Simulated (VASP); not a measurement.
# WC3 (P6_3/mmc) in VASP: a series of runs

WC3 is run at these levels: PBE; tasks: single point.

Program: VASP 6.6.1. These are calculated values, not measurements. Logs are shortened: lines on timing, memory, paths and dates and some standing lists are left out, and cuts for length are marked.

### Step 1. The cell of the first run

Symmetry: P6_3/mmc, No. 194, hexagonal system. Conventional cell: a = 4.436 Å, b = 4.436 Å, c = 4.352 Å, α = 90.00°, β = 90.00°, γ = 120.00°. Within 3.0 Å of W (site symmetry -6m2) lie 12 C at 2.25 to 2.35 Å. Within 2.0 Å of C (site symmetry mm2) lie 2 C at 1.54 Å.

### Step 2. Single point, PBE

File INCAR:

```
SYSTEM = WC3
  ALGO = Normal
  EDIFF = 1E-6
  ENCUT = 600
  GGA = PE
  GGA_COMPAT = .FALSE.
  ISIF = 2
  ISMEAR = 0
  LASPH = .TRUE.
  LCHARG = .TRUE.
  LELF = .TRUE.
  LREAL = .FALSE.
  LVHAR = .TRUE.
  LWAVE = .FALSE.
  NBANDS = 36
  NELM = 120
  PREC = Accurate
  SIGMA = 0.1
```

File KPOINTS:

```
k-points
0
G
  6 6 4
  0 0 0
```

File POSCAR:

```
WC3
1.0
    4.4358982408      0.0000000000      0.0000000000
   -2.2179491204      3.8416005651      0.0000000000
    0.0000000000      0.0000000000      4.3522531405
W C
2 6
Direct
    0.3333333333      0.6666666667      0.2500000000
    0.6666666667      0.3333333333      0.7500000000
    0.7820734080      0.5641468161      0.2500000000
    0.2179265920      0.7820734080      0.7500000000
    0.4358531839      0.2179265920      0.2500000000
    0.2179265920      0.4358531839      0.7500000000
    0.7820734080      0.2179265920      0.2500000000
    0.5641468161      0.7820734080      0.7500000000
```

Potentials or basis: VASP PAW PBE potentials, release 64 (W_sv, C).

Run with:

```
> cat potpaw_PBE.64/W_sv/POTCAR potpaw_PBE.64/C/POTCAR > POTCAR
> mpirun -np 1 vasp_std > vasp.out
```

OUTCAR:

```text
SYSTEM = WC3
   EDIFF = 1E-6
   ENCUT = 600
   GGA = PE
   ISIF = 2
   ISMEAR = 0
   LASPH = .TRUE.
   LREAL = .FALSE.
   NELM = 120
   PREC = Accurate

 ion  position               nearest neighbor table
   1  0.333  0.667  0.250-   5 2.25   7 2.25   7 2.25   5 2.25   3 2.25   3 2.25   4 2.35   4 2.35
                             6 2.35   6 2.35   8 2.35   8 2.35   2 3.36   2 3.36   2 3.36   2 3.36
   2  0.667  0.333  0.750-   8 2.25   4 2.25   4 2.25   8 2.25   6 2.25   6 2.25   7 2.35   7 2.35
                             3 2.35   3 2.35   5 2.35   5 2.35   1 3.36   1 3.36   1 3.36   1 3.36
   3  0.782  0.564  0.250-   5 1.54   7 1.54   1 2.25   1 2.25   2 2.35   2 2.35
   4  0.218  0.782  0.750-   6 1.54   8 1.54   2 2.25   2 2.25   1 2.35   1 2.35
   5  0.436  0.218  0.250-   3 1.54   7 1.54   1 2.25   1 2.25   2 2.35   2 2.35
   6  0.218  0.436  0.750-   4 1.54   8 1.54   2 2.25   2 2.25   1 2.35   1 2.35
   7  0.782  0.218  0.250-   3 1.54   5 1.54   1 2.25   1 2.25   2 2.35   2 2.35
   8  0.564  0.782  0.750-   6 1.54   4 1.54   2 2.25   2 2.25   1 2.35   1 2.35

  LATTYP: Found a hexagonal cell.
 ALAT       =     4.4358982408
 C/A-ratio  =     0.9811435935

  Lattice vectors:

 A1 = (   4.4358982408,   0.0000000000,   0.0000000000)
 A2 = (  -2.2179491204,   3.8416005651,   0.0000000000)
 A3 = (   0.0000000000,   0.0000000000,   4.3522531405)

Analysis of symmetry for initial positions (statically):
=====================================================================
 Subroutine PRICEL returns:
 Original cell was already a primitive cell.

 Routine SETGRP: Setting up the symmetry group for a
 hexagonal supercell.

 Subroutine GETGRP returns: Found 24 space group operations
 (whereof 12 operations were pure point group operations)
 out of a pool of 24 trial point group operations.

The static configuration has the point symmetry D_3d.
 The point group associated with its full space group is D_6h.

Analysis of symmetry for dynamics (positions and initial velocities):
=====================================================================
 Subroutine PRICEL returns:
 Original cell was already a primitive cell.

 Routine SETGRP: Setting up the symmetry group for a
 hexagonal supercell.

 Subroutine GETGRP returns: Found 24 space group operations
 (whereof 12 operations were pure point group operations)
 out of a pool of 24 trial point group operations.

The dynamic configuration has the point symmetry D_3d.
 The point group associated with its full space group is D_6h.

 Subroutine INISYM returns: Found 24 space group operations
 (whereof 12 operations are pure point group operations),
 and found     1 'primitive' translations

----------------------------------------------------------------------------------------

                                     Primitive cell

  volume of cell :      74.1665

  direct lattice vectors                    reciprocal lattice vectors
     4.435898241  0.000000000  0.000000000     0.225433485  0.130154083  0.000000000
    -2.217949120  3.841600565  0.000000000     0.000000000  0.260308167  0.000000000
     0.000000000  0.000000000  4.352253141     0.000000000  0.000000000  0.229766047

  length of vectors
     4.435898241  4.435898241  4.352253141     0.260308167  0.260308167  0.229766047

  position of ions in fractional coordinates (direct lattice)
     0.333333333  0.666666667  0.250000000
     0.666666667  0.333333333  0.750000000
     0.782073408  0.564146816  0.250000000
     0.217926592  0.782073408  0.750000000
     0.435853184  0.217926592  0.250000000
     0.217926592  0.435853184  0.750000000
     0.782073408  0.217926592  0.250000000
     0.564146816  0.782073408  0.750000000

  ion indices of the primitive-cell ions
   primitive index   ion index
                 1           1
                 2           2
                 3           3
                 4           4
                 5           5
                 6           6
                 7           7
                 8           8

----------------------------------------------------------------------------------------

 KPOINTS: k-points

Automatic generation of k-mesh.
 Grid dimensions read from file:
 generate k-points for:    6    6    4

 Generating k-lattice:

  Cartesian coordinates                     Fractional coordinates (reciprocal lattice)
     0.037572248  0.021692347  0.000000000     0.166666667  0.000000000  0.000000000
     0.000000000  0.043384694  0.000000000     0.000000000  0.166666667  0.000000000
     0.000000000  0.000000000  0.057441512     0.000000000  0.000000000  0.250000000

  Length of vectors
     0.043384694  0.043384694  0.057441512

  Shift w.r.t. Gamma in fractional coordinates (k-lattice)
     0.000000000  0.000000000  0.000000000

 Subroutine IBZKPT returns following result:
 ===========================================

 Found     21 irreducible k-points:

 Following reciprocal coordinates:
            Coordinates               Weight
  0.000000  0.000000  0.000000      1.000000
  0.166667  0.000000  0.000000      6.000000
  0.333333  0.000000  0.000000      6.000000
  0.500000  0.000000  0.000000      3.000000
  0.166667  0.166667  0.000000      6.000000
  0.333333  0.166667  0.000000     12.000000
[... 13 lines left out ...]
  0.333333  0.166667  0.500000     12.000000
  0.333333  0.333333  0.500000      2.000000
   k-points           NKPTS =     21   k-points in BZ     NKDIM =     21   number of bands    NBANDS=     36
   number of dos      NEDOS =    301   number of ions     NIONS =      8
   total plane-waves  NPLWV =  46656
   dimension x,y,z NGX =    36 NGY =   36 NGZ =   36
   dimension x,y,z NGXF=    72 NGYF=   72 NGZF=   72
   ions per type =               2   6
   NGX,Y,Z   is equivalent  to a cutoff of  13.49, 13.49, 13.75 a.u.
   NGXF,Y,Z  is equivalent  to a cutoff of  26.98, 26.98, 27.50 a.u.
 SYSTEM =  WC3
   PREC   = accura    normal or accurate (medium, high low for compatibility)
   ISTART =      0    job   : 0-new  1-cont  2-samecut
   ICHARG =      2    charge: 1-file 2-atom 10-const
   ISPIN  =      1    spin polarized calculation?
   LNONCOLLINEAR =      F non collinear calculations
   LSORBIT =      F    spin-orbit coupling
   LASPH  =      T    aspherical Exc in radial PAW
   ENCUT  =  600.0 eV  44.10 Ry    6.64 a.u.   8.86  8.86  8.69*2*pi/ulx,y,z
   NELM   =    120;   NELMIN=  2; NELMDL= -5     # of ELM steps
   EDIFF  = 0.1E-05   stopping-criterion for ELM
   LREAL  =      F    real-space projection
   EDIFFG = 0.1E-04   stopping-criterion for IOM
   NSW    =      0    number of steps for IOM
   IBRION =     -1    ionic relax: 0-MD 1-quasi-New 2-CG
   NFREE  =      0    steps in history (QN), initial steepest desc. (CG)
   ISIF   =      2    stress and relaxation
   ISYM   =      2    0-nonsym 1-usesym 2-fastsym
   POTIM  = 0.5000    time-step for ionic-motion
   TEBEG  =    0.0;   TEEND  =   0.0 temperature during run
   PSTRESS=    0.0 pullay stress
   NELECT =      52.0000    total number of electrons
   NUPDOWN=      -1.0000    fix difference up-down
   EMIN   =  10.00;   EMAX   =-10.00  energy-range for DOS
   EFERMI =   0.00;   METHOD = LEGACY
   ISMEAR =     0;   SIGMA  =   0.10  broadening in eV -4-tet -1-fermi 0-gaus
   EFERMI_NEDOS =   21; number of points for ismear=-14 and -15
   IALGO  =     38    algorithm
   IMIX   =      4    mixing-type and parameters
     AMIX     =   0.40;   BMIX     =  1.00
     AMIX_MAG =   1.60;   BMIX_MAG =  1.00
  volume/ion in A,a.u.               =       9.27        62.56
  Fermi-wavevector in a.u.,A,eV,Ry     =   1.454365  2.748351 28.778723  2.115176
  Thomas-Fermi vector in A             =   2.571524
   LORBIT       =      0    0 simple, 1 ext, 2 COOP (PROOUT), +10 PAW based schemes
   GGA     = PE    functional components
   LHFCALC =     F    Hartree Fock is set to
   AEXX    =    0.0000 exact exchange contribution
   IVDW    =     0    specifies the selected vdW correction
   LEPSILON=     F    determine dielectric tensor
   LRPA    =     F    only Hartree local field effects (RPA)
 non-spin polarized calculation
 Gauss-broadening in eV      SIGMA  =   0.10
  energy-cutoff  :      600.00
  volume of cell :       74.17
 maximum number of plane-waves:      2499
 NGX is ok and might be reduce to    36

 number of electron      52.0000001 magnetization

 Free energy of the ion-electron system (eV)
  ---------------------------------------------------
  ext. energy  EPLUGINS =         0.00000000
  ---------------------------------------------------
  free energy    TOTEN  =       -68.18926304 eV

  energy without entropy =      -68.17470685  energy(sigma->0) =      -68.18198495

 E-fermi :   9.1193     XC(G=0): -12.6794

 val. band max:        9.0883056869   @ k =   0.1667   0.0000   0.5000
 cond. band min:       9.1370865413   @ k =   0.5000   0.0000   0.5000
 fundamental gap:      0.0487808544
 Fermi energy:         9.1192628615

 k-point     1 :       0.0000    0.0000    0.0000
  band No.  band energies     occupation
      1     -65.9490      2.00000
      2     -65.9366      2.00000
      3     -30.3856      2.00000
      4     -30.2332      2.00000
      5     -30.1811      2.00000
      6     -30.1811      2.00000
[... 28 lines left out ...]
     35      14.2902      0.00000
     36      15.5813      0.00000

 k-point     2 :       0.1667    0.0000    0.0000
  band No.  band energies     occupation
      1     -65.9482      2.00000
      2     -65.9373      2.00000
      3     -30.3764      2.00000
      4     -30.2421      2.00000
      5     -30.1852      2.00000
      6     -30.1790      2.00000
[... 28 lines left out ...]
     35      15.4586      0.00000
     36      15.5700      0.00000
[... 700 lines left out ...]
     35      13.4782      0.00000
     36      13.4782      0.00000

 k-point    21 :       0.3333    0.3333    0.5000
  band No.  band energies     occupation
      1     -65.9427      2.00000
      2     -65.9427      2.00000
      3     -30.3683      2.00000
      4     -30.3683      2.00000
      5     -30.1350      2.00000
      6     -30.1350      2.00000
[... 28 lines left out ...]
     35      13.7880      0.00000
     36      13.7880      0.00000

------------------------ aborting loop because EDIFF is reached ----------------------------------------

  FORCE on cell =-STRESS in cart. coord.  units (eV):
  Direction    XX          YY          ZZ          XY          YZ          ZX
  --------------------------------------------------------------------------------------
  -------------------------------------------------------------------------------------
  Total        0.4700164      0.4700164      0.4497352     -0.0000000      0.0000000     -0.0000000
  in kB       10.1534979     10.1534979      9.7153743     -0.0000000      0.0000000     -0.0000000
  external PRESSURE =      10.0074567 kB  Pullay stress =       0.0000000 kB

 VOLUME and BASIS-vectors are now :
 -----------------------------------------------------------------------------
  energy-cutoff  :      600.00
  volume of cell :       74.17
      direct lattice vectors                 reciprocal lattice vectors
     4.435898241  0.000000000  0.000000000     0.225433485  0.130154083  0.000000000
    -2.217949120  3.841600565  0.000000000     0.000000000  0.260308167  0.000000000
     0.000000000  0.000000000  4.352253141     0.000000000  0.000000000  0.229766047

 POSITION                                       TOTAL-FORCE (eV/Angst)
 -----------------------------------------------------------------------------------
     -0.00000      2.56107      1.08806        -0.000000      0.000000      0.000000
      2.21795      1.28053      3.26419        -0.000000      0.000000      0.000000
      2.21795      2.16723      1.08806        -0.000000      0.108598     -0.000000
     -0.76790      3.00441      3.26419        -0.094049      0.054299      0.000000
      1.45005      0.83719      1.08806        -0.094049     -0.054299     -0.000000
      0.00000      1.67437      3.26419        -0.000000     -0.108598      0.000000
      2.98585      0.83719      1.08806         0.094049     -0.054299     -0.000000
      0.76790      3.00441      3.26419         0.094049      0.054299      0.000000
 -----------------------------------------------------------------------------------
    total drift:                               -0.000000      0.000000      0.000000

  FREE ENERGIE OF THE ION-ELECTRON SYSTEM (eV)
  ---------------------------------------------------
  free  energy   TOTEN  =       -68.1892630404 eV

  energy  without entropy=      -68.1747068518  energy(sigma->0) =      -68.18198495
```

Run time: 83 s. Hardware: 1 thread of Intel Xeon 8481C, shared host; peak memory 0.23 GiB.

Results:

```
Free energy            : -68.1893 eV
Pressure               : 1.0 GPa
Largest force          : 0.109 eV/Å
Band gap on the k mesh : zero (bands 26 and 27 overlap by 0.64 eV)
```

Forces on the atoms (eV/Å):
```
W    0.000  0.000  0.000
W    0.000  0.000  0.000
C    0.000  0.109  0.000
C   -0.094  0.054  0.000
C   -0.094 -0.054  0.000
C    0.000 -0.109  0.000
C    0.094 -0.054  0.000
C    0.094  0.054  0.000
```

Caveat: the k points lie up to 0.36 Å⁻¹ apart, too coarse for converged energies and pressures of a metal; spin-orbit coupling is left out, which moves the levels of the heavy elements.

### Step 3. Single point, PBE

This run uses another cell than the first one, of 9.82 Å³/atom.

File INCAR:

```
SYSTEM = WC3
PREC = Accurate
ENCUT = 600
EDIFF = 1E-6
ISMEAR = 0
SIGMA = 0.1
LREAL = .False.
LASPH = .True.
NELM = 120
ALGO = Normal
ISIF = 2
LWAVE = .False.
LCHARG = .False.
GGA = PE
NBANDS = 36
GGA_COMPAT = .False.
```

File KPOINTS:

```
Automatic mesh
0
Gamma
  6 6 6
  0 0 0
```

File POSCAR:

```
WC3
1.0
    4.8347672515      0.0000000000      0.0000000000
   -2.4173836257      4.1870312612      0.0000000000
    0.0000000000      0.0000000000      3.8806466868
W C
2 6
Direct
    0.3333333333      0.6666666667      0.2500000000
    0.6666666667      0.3333333333      0.7500000000
    0.8330000000      0.6660000000      0.2500000000
    0.1670000000      0.8330000000      0.7500000000
    0.3340000000      0.1670000000      0.2500000000
    0.1670000000      0.3340000000      0.7500000000
    0.8330000000      0.1670000000      0.2500000000
    0.6660000000      0.8330000000      0.7500000000
```

Potentials or basis: VASP PAW PBE potentials, release 64 (W_sv, C).

Run with:

```
> cat potpaw_PBE.64/W_sv/POTCAR potpaw_PBE.64/C/POTCAR > POTCAR
> mpirun -np 1 vasp_std > vasp.out
```

It took 2.3 min on 1 thread of Intel Xeon (Emerald Rapids), shared host; peak memory 0.26 GiB.

The run converged. Its results:

```yaml
Free_energy: -60.2874 eV
Pressure: -26.9 GPa
Largest_force: 1.188 eV/Å
Band_gap_on_the_k_mesh: zero (bands 26 and 27 overlap by 1.15 eV)
```

Forces on the atoms (eV/Å):
```
W    0.000  0.000  0.000
W    0.000  0.000  0.000
C    0.000 -1.188  0.000
C    1.029 -0.594  0.000
C    1.029  0.594  0.000
C    0.000  1.188  0.000
C   -1.029  0.594  0.000
C   -1.029 -0.594  0.000
```

Stress tensor (GPa, compression positive):
```
-39.08   0.00   0.00
  0.00 -39.08   0.00
  0.00   0.00  -2.49
```

Levels at points of the mesh, in eV from the Fermi level:
```tsv
k point	band 24	band 25	band 26	band 27	band 28	band 29
(0.00, 0.00, 0.00)	-1.96	-1.96	0.00	0.00	0.40	0.67
(0.50, 0.00, 0.00)	-1.08	-0.28	0.19	0.21	0.28	0.41
(0.00, 0.00, 0.50)	0.68	0.68	0.68	1.57	1.57	1.57
(0.50, 0.00, 0.50)	-1.96	-0.92	-0.92	0.82	0.82	0.86
```

Caveat: the stress differs along the axes, from -39 to -2 GPa; spin-orbit coupling is left out, which moves the levels of the heavy elements; forces of over 1 eV/Å act on the atoms, so gaps and moduli don't describe the material at rest.

The gap in the log of VASP goes by the Fermi energy; the results here count the filled bands.